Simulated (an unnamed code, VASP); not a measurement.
Na4H in VASP and in the unnamed code

INCAR

```
PREC = Accurate ; ENCUT = 400
EDIFF = 1E-6 ; ISMEAR = 0
SIGMA = 0.1 ; LREAL = F
LASPH = T ; NELM = 120
ALGO = Normal ; ISIF = 2
LWAVE = F ; LCHARG = F
LDIPOL = T ; IDIPOL = 3
DIPOL = 0.5 0.5 0.292 ; GGA = PE
NBANDS = 40 ; GGA_COMPAT = F
NELMDL = -8
```

File KPOINTS:

```
regular mesh
0
Gamma
  4 4 1
```

File POSCAR:

```
Na4H
1.0
    7.2665054626      0.0000000000      0.0000000000
   -2.4221684875      6.8509270508      0.0000000000
    0.0000000000      0.0000000000     20.9665384335
Na H
8 2
Direct
    0.2500000000      0.2500000000      0.1907801811
    0.2500000000      0.7500000000      0.1907801811
    0.7500000000      0.2500000000      0.1907801811
    0.7500000000      0.7500000000      0.1907801811
    0.0000000000      0.0000000000      0.3322693660
    0.0000000000      0.5000000000      0.3322693660
    0.5000000000      0.0000000000      0.3322693660
    0.5000000000      0.5000000000      0.3322693660
    0.1219409038      0.3333333333      0.4147817944
    0.2113924295      0.3333333333      0.4147817944
```

Input for the unnamed code:

```yaml
crystal:
  lattice:
    - [7.2665054626, 0.0, 0.0]
    - [-2.4221684875, 6.8509270508, 0.0]
    - [0.0, 0.0, 20.9665384335]
  atoms:
    - { symbol: Na, position: [0.25, 0.25, 0.1907801811] }
    - { symbol: Na, position: [0.25, 0.75, 0.1907801811] }
    - { symbol: Na, position: [0.75, 0.25, 0.1907801811] }
    - { symbol: Na, position: [0.75, 0.75, 0.1907801811] }
    - { symbol: Na, position: [0.0, 0.0, 0.332269366] }
    - { symbol: Na, position: [0.0, 0.5, 0.332269366] }
    - { symbol: Na, position: [0.5, 0.0, 0.332269366] }
    - { symbol: Na, position: [0.5, 0.5, 0.332269366] }
    - { symbol: H, position: [0.1219409038, 0.3333333333, 0.4147817944] }
    - { symbol: H, position: [0.2113924295, 0.3333333333, 0.4147817944] }
basis:
  ecutwfc: 420
kpoints:
  mp_grid: { grid: [4, 4, 1] }
hamiltonian:
  xc: pbe
scf:
  occupations: { method: gaussian, width: 0.1 }
output:
  forces: true
  eigenvalues: true
efield:
  axis: 3
  dipole_correction: true
  ramp_width: 0.04
```

Alike in both runs: task single point; functional PBE; k mesh 4 × 4 × 1; occupations gaussian, width 0.1 eV; no spin polarisation.

```csv
,VASP,unnamed code
version,VASP 6.6.1,unnamed code
potentials or method,"VASP PAW PBE potentials, release 64 (Na_pv, H)","scalar-relativistic, plane waves, PAW"
plane-wave cutoff (eV),400,420
valence electrons in the cell,58,74
```

VASP gave:

| Property | Result |
| --- | --- |
| gap on the k mesh at the Fermi level (eV) | none |
| rms of the force components (eV/Å) | 1.288 |

**Question.** Estimate the unnamed code's values.

**Answer.** gap on the k mesh at the Fermi level (eV): none; rms of the force components (eV/Å): 1.281.

Atom by atom the forces differ by 0.007 eV/Å (rms over components). A gap of «none» marks a metal or a gap that the smearing closes. VASP's potentials hold 58 valence electrons a cell and the unnamed code's 74, so a difference there can come from the potentials and not from the codes.

How long it took:

- unnamed code: 25 s of wall time on 1 thread of an AMD EPYC 7R43 (Zen 3), started by `dft run input.yaml --threads 1 --pin off --max-ram 3072MiB --backend cpu --events-out ev --progress --plain --runs-dir out`.

Each time is that of a single run on a host shared with other jobs, which can slow it. A run may also have computed things that aren't shown. The unnamed code was a development build.
